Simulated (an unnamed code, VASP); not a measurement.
**AgPtC2N2 in VASP and in the unnamed code**

File INCAR:

```
SYSTEM = AgPtC2N2
ALGO = Normal
EDIFF = 1E-6
ENCUT = 600
GGA = PE
GGA_COMPAT = .FALSE.
ISIF = 2
ISMEAR = 0
LASPH = .TRUE.
LCHARG = .FALSE.
LREAL = .FALSE.
LWAVE = .FALSE.
NBANDS = 51
NELM = 120
PREC = Accurate
SIGMA = 0.2
```

KPOINTS

```
k-points
0
G
  4 4 4
  0 0 0
```

The input POSCAR:

```
AgPtC2N2
1.0
   -1.5291882146      2.7945957986     -5.1304545625
   -1.5291882146      2.7945957986      5.1304545625
    6.1167528583      0.0000000000      0.0000000000
Ag Pt C N
2 2 4 4
Direct
    1.0000000000      0.0000000000      1.0000000000
    0.0000000000      0.0000000000      0.5000000000
    0.5000000000      0.5000000000      0.0000000000
    0.5000000000      0.5000000000      0.5000000000
    0.1978287479      0.8021712521      1.0000000000
    0.1978287479      0.8021712521      0.5000000000
    0.8021712521      0.1978287479      1.0000000000
    0.8021712521      0.1978287479      0.5000000000
    0.3111551397      0.6888448603      0.0000000000
    0.3111551397      0.6888448603      0.5000000000
    0.6888448603      0.3111551397      1.0000000000
    0.6888448603      0.3111551397      0.5000000000
```

Input for the unnamed code:

```yaml
crystal:
  lattice:
    - [-1.5291882146, 2.7945957986, -5.1304545625]
    - [-1.5291882146, 2.7945957986, 5.1304545625]
    - [6.1167528583, 0.0, 0.0]
  atoms:
    - { symbol: Ag, position: [1.0, 0.0, 1.0] }
    - { symbol: Ag, position: [0.0, 0.0, 0.5] }
    - { symbol: Pt, position: [0.5, 0.5, 0.0] }
    - { symbol: Pt, position: [0.5, 0.5, 0.5] }
    - { symbol: C, position: [0.1978287479, 0.8021712521, 1.0] }
    - { symbol: C, position: [0.1978287479, 0.8021712521, 0.5] }
    - { symbol: C, position: [0.8021712521, 0.1978287479, 1.0] }
    - { symbol: C, position: [0.8021712521, 0.1978287479, 0.5] }
    - { symbol: "N", position: [0.3111551397, 0.6888448603, 0.0] }
    - { symbol: "N", position: [0.3111551397, 0.6888448603, 0.5] }
    - { symbol: "N", position: [0.6888448603, 0.3111551397, 1.0] }
    - { symbol: "N", position: [0.6888448603, 0.3111551397, 0.5] }
basis:
  ecutwfc: 420
kpoints:
  mp_grid: { grid: [4, 4, 4] }
hamiltonian:
  xc: pbe
scf:
  occupations: { method: gaussian, width: 0.2 }
  lower_state_search: "off"
output:
  forces: true
  stress: true
  eigenvalues: true
```

Alike in both runs: task single point; functional PBE; k mesh 4 × 4 × 4; occupations gaussian, width 0.2 eV; no spin polarisation.

|  | VASP | unnamed code |
| --- | --- | --- |
| version | VASP 6.6.1 | unnamed code |
| potentials or method | VASP PAW PBE potentials, release 64 (Ag, Pt, C, N) | scalar-relativistic, plane waves, PAW |
| plane-wave cutoff (eV) | 600 | 420 |
| valence electrons in the cell | 78 | 110 |

VASP gave:

```
gap on the k mesh at the Fermi level (eV)                     : none
pressure (GPa)                                                : 0.4
traceless stress, the component that is largest in VASP (GPa) : 0.93
rms of the force components (eV/Å)                            : 0.176
```

Q: What did the unnamed code give for the same quantities?

A: gap on the k mesh at the Fermi level (eV): none; pressure (GPa): 0.1; traceless stress, the component that is largest in VASP (GPa): -0.01; rms of the force components (eV/Å): 0.001.

Atom by atom the forces differ by 0.176 eV/Å (rms over components). A gap of «none» marks a metal or a gap that the smearing closes. One of these differences is far larger than is usual between the two programs; its cause wasn't traced. The functional is the same, so the differences come from potentials, cutoffs and numerics. VASP's potentials hold 78 valence electrons a cell and the unnamed code's 110, so a difference there can come from the potentials and not from the codes.

Spin-orbit coupling is off throughout. Noted on VASP's run: the standard files for N, O and F lose accuracy on very short bonds.

Run times:

|  | VASP | unnamed code |
| --- | --- | --- |
| wall time | not given | 4.9 s |
| run on | 1 core | 1 thread |
| processor | virtual AMD Turin | AMD EPYC 9R45 (Zen 5) |
| launch command | `mpirun -np 1 vasp_std > vasp.out` | `dft run input.yaml --threads 1 --pin off --max-ram 2560MiB --backend cpu --events-out ev --progress --plain --runs-dir out` |

Each run was timed once on a shared host, so it is rough. A run may also have computed things that aren't shown. The unnamed code was a development build.
